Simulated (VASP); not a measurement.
# SnS2 (P-3m1) in VASP: single point with PBE

Aim: the single point of SnS2 with PBE.

Everything below comes from runs of VASP 6.6.1. Logs are shortened: lines on timing, memory, paths and dates and some standing lists are left out, and cuts for length are marked.

**1. The cell of the first run**

The structure is trigonal, space group P-3m1 (No. 164). Conventional cell: a = 3.669 Å, b = 3.669 Å, c = 5.809 Å, α = 90.00°, β = 90.00°, γ = 120.00°. Sn (site symmetry -3m) has 6 S at 2.58 Å within 3.4 Å. S (site symmetry 3m) has 3 Sn at 2.58 Å within 3.4 Å.

**2. Single point, PBE**

INCAR reads:

```
SYSTEM = SnS2
  ALGO = Normal
  EDIFF = 1E-6
  ENCUT = 500
  GGA = PE
  GGA_COMPAT = .FALSE.
  ISIF = 2
  ISMEAR = 0
  LASPH = .TRUE.
  LCHARG = .TRUE.
  LELF = .TRUE.
  LREAL = .FALSE.
  LVHAR = .TRUE.
  LWAVE = .FALSE.
  NBANDS = 20
  NELM = 120
  PREC = Accurate
  SIGMA = 0.01
```

KPOINTS reads:

```
k-points
0
G
  6 6 4
  0 0 0
```

POSCAR reads:

```
SnS2
1.0
    3.6692362708      0.0000000000      0.0000000000
   -1.8346181354      3.1776518230      0.0000000000
    0.0000000000      0.0000000000      5.8088019206
Sn S
1 2
Direct
    0.0000000000      0.0000000000      0.0000000000
    0.3333333333      0.6666666667      0.2545026518
    0.6666666667      0.3333333333      0.7454973482
```

Potentials or basis: VASP PAW PBE potentials, release 64 (Sn_d, S).

Run with:

```sh
$ cat potpaw_PBE.64/Sn_d/POTCAR potpaw_PBE.64/S/POTCAR > POTCAR
$ mpirun -np 1 vasp_std > vasp.out
```

OUTCAR:

```text
SYSTEM = SnS2
   EDIFF = 1E-6
   ENCUT = 500
   GGA = PE
   ISIF = 2
   ISMEAR = 0
   LASPH = .TRUE.
   LREAL = .FALSE.
   NELM = 120
   PREC = Accurate

 ion  position               nearest neighbor table
   1  0.000  0.000  0.000-   2 2.58   3 2.58   2 2.58   3 2.58   3 2.58   2 2.58
   2  0.333  0.667  0.255-   1 2.58   1 2.58   1 2.58
   3  0.667  0.333  0.745-   1 2.58   1 2.58   1 2.58

  LATTYP: Found a hexagonal cell.
 ALAT       =     3.6692362708
 C/A-ratio  =     1.5831092609

  Lattice vectors:

 A1 = (   3.6692362708,   0.0000000000,   0.0000000000)
 A2 = (  -1.8346181354,   3.1776518230,   0.0000000000)
 A3 = (   0.0000000000,   0.0000000000,   5.8088019206)

Analysis of symmetry for initial positions (statically):
=====================================================================
 Subroutine PRICEL returns:
 Original cell was already a primitive cell.

 Routine SETGRP: Setting up the symmetry group for a
 hexagonal supercell.

 Subroutine GETGRP returns: Found 12 space group operations
 (whereof 12 operations were pure point group operations)
 out of a pool of 24 trial point group operations.

The static configuration has the point symmetry D_3d.

Analysis of symmetry for dynamics (positions and initial velocities):
=====================================================================
 Subroutine PRICEL returns:
 Original cell was already a primitive cell.

 Routine SETGRP: Setting up the symmetry group for a
 hexagonal supercell.

 Subroutine GETGRP returns: Found 12 space group operations
 (whereof 12 operations were pure point group operations)
 out of a pool of 24 trial point group operations.

The dynamic configuration has the point symmetry D_3d.

 Subroutine INISYM returns: Found 12 space group operations
 (whereof 12 operations are pure point group operations),
 and found     1 'primitive' translations

----------------------------------------------------------------------------------------

                                     Primitive cell

  volume of cell :      67.7280

  direct lattice vectors                    reciprocal lattice vectors
     3.669236271  0.000000000  0.000000000     0.272536279  0.157348894  0.000000000
    -1.834618135  3.177651823  0.000000000     0.000000000  0.314697788  0.000000000
     0.000000000  0.000000000  5.808801921     0.000000000  0.000000000  0.172152539

  length of vectors
     3.669236271  3.669236271  5.808801921     0.314697788  0.314697788  0.172152539

  position of ions in fractional coordinates (direct lattice)
     0.000000000  0.000000000  0.000000000
     0.333333333  0.666666667  0.254502652
     0.666666667  0.333333333  0.745497348

  ion indices of the primitive-cell ions
   primitive index   ion index
                 1           1
                 2           2
                 3           3

----------------------------------------------------------------------------------------

 KPOINTS: k-points

Automatic generation of k-mesh.
 Grid dimensions read from file:
 generate k-points for:    6    6    4

 Generating k-lattice:

  Cartesian coordinates                     Fractional coordinates (reciprocal lattice)
     0.045422713  0.026224816  0.000000000     0.166666667  0.000000000  0.000000000
     0.000000000  0.052449631  0.000000000     0.000000000  0.166666667  0.000000000
     0.000000000  0.000000000  0.043038135     0.000000000  0.000000000  0.250000000

  Length of vectors
     0.052449631  0.052449631  0.043038135

  Shift w.r.t. Gamma in fractional coordinates (k-lattice)
     0.000000000  0.000000000  0.000000000

 Subroutine IBZKPT returns following result:
 ===========================================

 Found     24 irreducible k-points:

 Following reciprocal coordinates:
            Coordinates               Weight
  0.000000  0.000000  0.000000      1.000000
  0.166667  0.000000  0.000000      6.000000
  0.333333 -0.000000  0.000000      6.000000
  0.500000  0.000000  0.000000      3.000000
  0.166667  0.166667  0.000000      6.000000
  0.333333  0.166667  0.000000     12.000000
[... 16 lines left out ...]
  0.333333  0.166667  0.500000     12.000000
  0.333333  0.333333  0.500000      2.000000
   k-points           NKPTS =     24   k-points in BZ     NKDIM =     24   number of bands    NBANDS=     20
   number of dos      NEDOS =    301   number of ions     NIONS =      3
   total plane-waves  NPLWV =  32928
   dimension x,y,z NGX =    28 NGY =   28 NGZ =   42
   dimension x,y,z NGXF=    56 NGYF=   56 NGZF=   84
   ions per type =               1   2
   NGX,Y,Z   is equivalent  to a cutoff of  12.69, 12.69, 12.02 a.u.
   NGXF,Y,Z  is equivalent  to a cutoff of  25.37, 25.37, 24.04 a.u.
 SYSTEM =  SnS2
   PREC   = accura    normal or accurate (medium, high low for compatibility)
   ISTART =      0    job   : 0-new  1-cont  2-samecut
   ICHARG =      2    charge: 1-file 2-atom 10-const
   ISPIN  =      1    spin polarized calculation?
   LNONCOLLINEAR =      F non collinear calculations
   LSORBIT =      F    spin-orbit coupling
   LASPH  =      T    aspherical Exc in radial PAW
   ENCUT  =  500.0 eV  36.75 Ry    6.06 a.u.   6.69  6.69 10.59*2*pi/ulx,y,z
   NELM   =    120;   NELMIN=  2; NELMDL= -5     # of ELM steps
   EDIFF  = 0.1E-05   stopping-criterion for ELM
   LREAL  =      F    real-space projection
   EDIFFG = 0.1E-04   stopping-criterion for IOM
   NSW    =      0    number of steps for IOM
   IBRION =     -1    ionic relax: 0-MD 1-quasi-New 2-CG
   NFREE  =      0    steps in history (QN), initial steepest desc. (CG)
   ISIF   =      2    stress and relaxation
   ISYM   =      2    0-nonsym 1-usesym 2-fastsym
   POTIM  = 0.5000    time-step for ionic-motion
   TEBEG  =    0.0;   TEEND  =   0.0 temperature during run
   PSTRESS=    0.0 pullay stress
   NELECT =      26.0000    total number of electrons
   NUPDOWN=      -1.0000    fix difference up-down
   EMIN   =  10.00;   EMAX   =-10.00  energy-range for DOS
   EFERMI =   0.00;   METHOD = LEGACY
   ISMEAR =     0;   SIGMA  =   0.01  broadening in eV -4-tet -1-fermi 0-gaus
   EFERMI_NEDOS =   21; number of points for ismear=-14 and -15
   IALGO  =     38    algorithm
   IMIX   =      4    mixing-type and parameters
     AMIX     =   0.40;   BMIX     =  1.00
     AMIX_MAG =   1.60;   BMIX_MAG =  1.00
  volume/ion in A,a.u.               =      22.58       152.35
  Fermi-wavevector in a.u.,A,eV,Ry     =   1.189807  2.248409 19.260953  1.415640
  Thomas-Fermi vector in A             =   2.325906
   LORBIT       =      0    0 simple, 1 ext, 2 COOP (PROOUT), +10 PAW based schemes
   GGA     = PE    functional components
   LHFCALC =     F    Hartree Fock is set to
   AEXX    =    0.0000 exact exchange contribution
   IVDW    =     0    specifies the selected vdW correction
   LEPSILON=     F    determine dielectric tensor
   LRPA    =     F    only Hartree local field effects (RPA)
 non-spin polarized calculation
 Gauss-broadening in eV      SIGMA  =   0.01
  energy-cutoff  :      500.00
  volume of cell :       67.73
 maximum number of plane-waves:      1743
 NGX is ok and might be reduce to    28

 number of electron      25.9999997 magnetization

 Free energy of the ion-electron system (eV)
  ---------------------------------------------------
  ext. energy  EPLUGINS =         0.00000000
  ---------------------------------------------------
  free energy    TOTEN  =       -13.14882780 eV

  energy without entropy =      -13.14882780  energy(sigma->0) =      -13.14882780

 E-fermi :   4.8681     XC(G=0):  -9.6586

 val. band max:        4.8263789963   @ k =   0.0000   0.0000   0.0000
 cond. band min:       6.1657337206   @ k =   0.5000   0.0000   0.2500
 fundamental gap:      1.3393547242
 Fermi energy:         4.8680896326

 k-point     1 :       0.0000    0.0000    0.0000
  band No.  band energies     occupation
      1     -16.1994      2.00000
      2     -16.1994      2.00000
      3     -16.1613      2.00000
      4     -16.1349      2.00000
      5     -16.1349      2.00000
      6      -8.9764      2.00000
[... 12 lines left out ...]
     19      14.2988      0.00000
     20      14.2988      0.00000

 k-point     2 :       0.1667    0.0000    0.0000
  band No.  band energies     occupation
      1     -16.2157      2.00000
      2     -16.1856      2.00000
      3     -16.1515      2.00000
      4     -16.1423      2.00000
      5     -16.1329      2.00000
      6      -8.6748      2.00000
[... 12 lines left out ...]
     19      13.6558      0.00000
     20      14.5236      0.00000

 k-point     3 :       0.3333   -0.0000    0.0000
  band No.  band energies     occupation
      1     -16.2536      2.00000
      2     -16.1706      2.00000
      3     -16.1635      2.00000
      4     -16.1200      2.00000
      5     -16.1158      2.00000
      6      -7.8548      2.00000
[... 12 lines left out ...]
     19      14.0791      0.00000
     20      15.3813      0.00000

 k-point     4 :       0.5000    0.0000    0.0000
  band No.  band energies     occupation
      1     -16.2735      2.00000
      2     -16.1708      2.00000
      3     -16.1692      2.00000
      4     -16.1066      2.00000
      5     -16.1011      2.00000
      6      -7.1115      2.00000
[... 12 lines left out ...]
     19      15.2130      0.00000
     20      15.9720      0.00000

 k-point     5 :       0.1667    0.1667    0.0000
  band No.  band energies     occupation
      1     -16.2340      2.00000
      2     -16.1822      2.00000
      3     -16.1519      2.00000
      4     -16.1403      2.00000
      5     -16.1165      2.00000
      6      -8.1072      2.00000
[... 12 lines left out ...]
     19      12.3287      0.00000
     20      15.5981      0.00000
[... 353 lines left out ...]
      6      -6.9897      2.00000
[... 12 lines left out ...]
     19      15.4225      0.00000
     20      16.4694      0.00000

 k-point    22 :       0.1667    0.1667    0.5000
  band No.  band energies     occupation
      1     -16.2343      2.00000
      2     -16.1822      2.00000
      3     -16.1520      2.00000
      4     -16.1402      2.00000
      5     -16.1164      2.00000
      6      -7.9153      2.00000
[... 12 lines left out ...]
     19      13.3978      0.00000
     20      14.4775      0.00000

 k-point    23 :       0.3333    0.1667    0.5000
  band No.  band energies     occupation
      1     -16.2531      2.00000
      2     -16.1851      2.00000
      3     -16.1583      2.00000
      4     -16.1212      2.00000
      5     -16.1046      2.00000
      6      -7.0684      2.00000
[... 12 lines left out ...]
     19      13.9610      0.00000
     20      15.0354      0.00000

 k-point    24 :       0.3333    0.3333    0.5000
  band No.  band energies     occupation
      1     -16.2213      2.00000
      2     -16.2213      2.00000
      3     -16.1336      2.00000
      4     -16.1336      2.00000
      5     -16.1126      2.00000
      6      -6.5426      2.00000
[... 12 lines left out ...]
     19      14.4058      0.00000
     20      14.4128      0.00000

------------------------ aborting loop because EDIFF is reached ----------------------------------------

  FORCE on cell =-STRESS in cart. coord.  units (eV):
  Direction    XX          YY          ZZ          XY          YZ          ZX
  --------------------------------------------------------------------------------------
  -------------------------------------------------------------------------------------
  Total        1.0027505      1.0027505      0.9965701     -0.0000000      0.0000000     -0.0000000
  in kB       23.7211038     23.7211038     23.5749003     -0.0000000      0.0000000     -0.0000000
  external PRESSURE =      23.6723693 kB  Pullay stress =       0.0000000 kB

 VOLUME and BASIS-vectors are now :
 -----------------------------------------------------------------------------
  energy-cutoff  :      500.00
  volume of cell :       67.73
      direct lattice vectors                 reciprocal lattice vectors
     3.669236271  0.000000000  0.000000000     0.272536279  0.157348894  0.000000000
    -1.834618135  3.177651823  0.000000000     0.000000000  0.314697788  0.000000000
     0.000000000  0.000000000  5.808801921     0.000000000  0.000000000  0.172152539

 POSITION                                       TOTAL-FORCE (eV/Angst)
 -----------------------------------------------------------------------------------
      0.00000      0.00000      0.00000        -0.000000      0.000000      0.000000
     -0.00000      2.11843      1.47836        -0.000000      0.000000     -0.024982
      1.83462      1.05922      4.33045         0.000000     -0.000000      0.024982
 -----------------------------------------------------------------------------------
    total drift:                                0.000000      0.000000      0.000000

  FREE ENERGIE OF THE ION-ELECTRON SYSTEM (eV)
  ---------------------------------------------------
  free  energy   TOTEN  =       -13.1488278033 eV

  energy  without entropy=      -13.1488278033  energy(sigma->0) =      -13.14882780
```

It took 23 s on 1 thread of AMD EPYC 7R13 (Zen 3), shared host; peak memory 0.16 GiB.

Results:

```
Free energy            : -13.1488 eV
Pressure               : 2.4 GPa
Largest force          : 0.025 eV/Å
Band gap on the k mesh : 1.34 eV (least direct gap 1.74 eV)
```

Forces on the atoms (eV/Å):
```
Sn   0.000  0.000  0.000
S    0.000  0.000 -0.025
S    0.000  0.000  0.025
```

Caveat: spin-orbit coupling is left out, which moves the levels of the heavy elements; this functional lacks dispersion, which binds layers or chains, so the pressure and a relaxed spacing across them are unreliable.
